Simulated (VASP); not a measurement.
Input of a VASP 6.6.1 run:

File INCAR:

```
PREC = Accurate
ENCUT = 520
EDIFF = 1E-6
ISMEAR = 1
SIGMA = 0.05
LREAL = F
LASPH = T
NELM = 60
ALGO = Normal
ISIF = 2
LWAVE = F
LCHARG = F
GGA = CA
NBANDS = 26
```

Contents of KPOINTS:

```
regular mesh
0
Gamma
  6 6 3
```

POSCAR

```
LaI
1.0
    3.9292000000      0.0000000000      0.0000000000
   -1.9646000000      3.4027870000      0.0000000000
    0.0000000000      0.0000000000      9.7120000000
La I
2 2
Direct
    0.0000000000      0.0000000000      0.0000000000
   -0.0073469189     -0.0146938377      0.5000000000
    0.3333333333      0.6666666667      0.2500000000
    0.6666666667      0.3333333333      0.7500000000
```

Potentials or basis: VASP PAW LDA potentials, release 64 (La, I).

Launch:

```bash
$ cat potpaw_LDA.64/La/POTCAR potpaw_LDA.64/I/POTCAR > POTCAR
$ mpirun -np 1 vasp_std > vasp.out
```

Problem. Predict the band gap on the k mesh.

Solution. Zero (band 18 reaches 8.85 eV, above the bottom of band 19 at 8.60 eV).

Problem. What does it give for the largest force?

Solution. 0.139 eV/Å.

Problem. Predict the pressure.

Solution. -3.2 GPa.

Stress tensor (GPa, compression positive):
```
-2.60  0.00  0.00
 0.00 -2.59 -0.01
 0.00 -0.01 -4.36
```

Caveat: spin-orbit coupling is left out, which moves the levels of the heavy elements.

The LDA single point behind this (4 atoms in its input) took 2.7 min of wall time on one MPI rank of Intel Xeon Platinum 8375C (Ice Lake). The host was shared with other jobs.
